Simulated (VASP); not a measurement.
Si (a cell with a defect): single point with PBE

The system is Si (a cell with a defect).

```
CELL_PARAMETERS angstrom
0.00000 5.43000 5.43000
5.43000 0.00000 5.43000
5.43000 5.43000 0.00000
ATOMIC_POSITIONS crystal
Si 0.96077 0.00414 0.01734
Si 0.12397 0.11824 0.13360
Si 0.00902 0.97372 0.50810
Si 0.12402 0.11817 0.62309
Si 0.00283 0.49044 0.00370
Si 0.10759 0.62968 0.13091
Si 0.00280 0.49041 0.50209
Si 0.13316 0.60112 0.63240
Si 0.51757 0.00386 0.01712
Si 0.60210 0.19426 0.10080
Si 0.51818 0.00420 0.45950
Si 0.63455 0.11811 0.62311
Si 0.47491 0.57573 0.97414
Si 0.63164 0.62950 0.13094
Si 0.50452 0.49036 0.50210
Si 0.63158 0.62977 0.60688
Si 0.33681 0.99025 0.83566
```

```
Program             : VASP 6.6.1
Task                : single point
Functional          : PBE
Potentials or basis : VASP PAW PBE potentials, release 64 (Si)
Cutoff              : 400 eV
k mesh              : 2 × 2 × 2
Occupations         : gaussian, width 0.05 eV
Spin                : no spin polarisation
```

```yaml
Pressure: 4.4 GPa
Largest_force: 0.016 eV/Å
Band_gap_on_the_k_mesh: zero (bands 34 and 35 overlap by 0.08 eV)
```

Forces in eV/Å, atoms in the order of the input:
```
Si  -0.011  0.000 -0.007
Si  -0.002  0.002 -0.004
Si  -0.004  0.003 -0.003
Si   0.002  0.005  0.001
Si   0.009 -0.002  0.006
Si   0.000  0.001  0.013
Si   0.005 -0.004  0.003
Si  -0.008 -0.001 -0.001
Si   0.000  0.011  0.007
Si   0.010 -0.007  0.007
Si  -0.001  0.007 -0.011
Si   0.001 -0.001 -0.004
Si  -0.001  0.004 -0.004
Si  -0.005 -0.015 -0.005
Si   0.007 -0.001  0.004
Si   0.004 -0.002  0.002
Si  -0.007  0.001 -0.004
```

Stress tensor (GPa, compression positive):
```
 4.35  0.50 -0.49
 0.50  4.37  0.51
-0.49  0.51  4.36
```

Levels at points of the mesh, in eV from the Fermi level:
| k point | band 31 | band 32 | band 33 | band 34 | band 35 | band 36 | band 37 | band 38 |
| --- | --- | --- | --- | --- | --- | --- | --- | --- |
| (0.00, 0.00, 0.00) | -1.14 | -0.71 | -0.71 | -0.50 | -0.06 | -0.05 | 0.26 | 0.26 |
| (0.50, 0.00, 0.00) | -1.39 | -1.36 | -0.88 | -0.17 | 0.19 | 0.70 | 0.92 | 1.05 |
| (0.00, 0.50, 0.00) | -1.38 | -1.31 | -1.31 | -0.27 | 0.37 | 0.38 | 1.19 | 1.19 |
| (0.00, 0.00, 0.50) | -1.39 | -1.36 | -0.88 | -0.16 | 0.19 | 0.70 | 0.92 | 1.05 |
| (0.50, 0.50, 0.50) | -1.39 | -1.36 | -0.88 | -0.17 | 0.19 | 0.70 | 0.92 | 1.05 |
| (0.50, 0.50, 0.00) | -1.90 | -1.72 | -0.78 | 0.01 | 0.38 | 1.29 | 1.46 | 1.56 |
| (0.00, 0.50, 0.50) | -1.90 | -1.72 | -0.78 | 0.01 | 0.38 | 1.29 | 1.46 | 1.57 |
| (0.50, 0.00, 0.50) | -1.90 | -1.72 | -0.79 | 0.01 | 0.38 | 1.29 | 1.46 | 1.57 |

Wall time 110 s on 1 thread of Intel Xeon 8481C, with other jobs on the host, peak memory 0.34 GiB.

Caveat: the k points lie up to 0.50 Å⁻¹ apart.
